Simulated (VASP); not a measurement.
Runs of VASP 6.6.1 on WS2. The structure is that of space group R3m (No. 160), or close to it. The cells are those of the table. 

```csv
task,cell,gap on the mesh (eV),pressure (GPa),largest force (eV/Å)
electric field gradients,"a = 6.433 Å, angles 28.7°, 3 atoms",(a),1.3,0.58
electric field gradients,"a = 6.553 Å, angles 28.4°, 3 atoms",1.11,-4.5,1.02
single point,"a = 6.443 Å, angles 29.2°, 3 atoms",0.96,-4.4,0.68
single point,"a = 6.438 Å, angles 29.0°, 3 atoms",1.05,-1.7,0.56
electric field gradients,"a = 6.412 Å, angles 27.6°, 3 atoms",1.15,(b),1.33
```

Alike in all rows: level PBE; potentials or basis VASP PAW PBE potentials, release 64 (W_sv, S); no spin polarisation; k mesh 13 × 13 × 13; cutoff (eV) 520; smearing fermi-dirac 0.08 eV.

**Question.** Fill in the values left out.

**Answer.** (a) 1.06; (b) 16.4.

Caveats: spin-orbit coupling is left out, which moves the levels of the heavy elements; the cell stands under tension (at least some runs); forces of over 1 eV/Å act on the atoms, so gaps and moduli don't describe the material at rest (at least some runs); the cell stands under pressure (at least some runs).

A k mesh can miss the band edges, and the runs leave out spin-orbit coupling on W.

Time and hardware: 5 timed runs behind this (inputs of 3 atoms) took 4.3 to 14 min of wall time each (median 9.6 min), on one MPI rank of various AMD EPYC and Intel Xeon processors. Launch command: `mpirun -np 1 vasp_std > vasp.out`. The hosts were shared with other jobs.
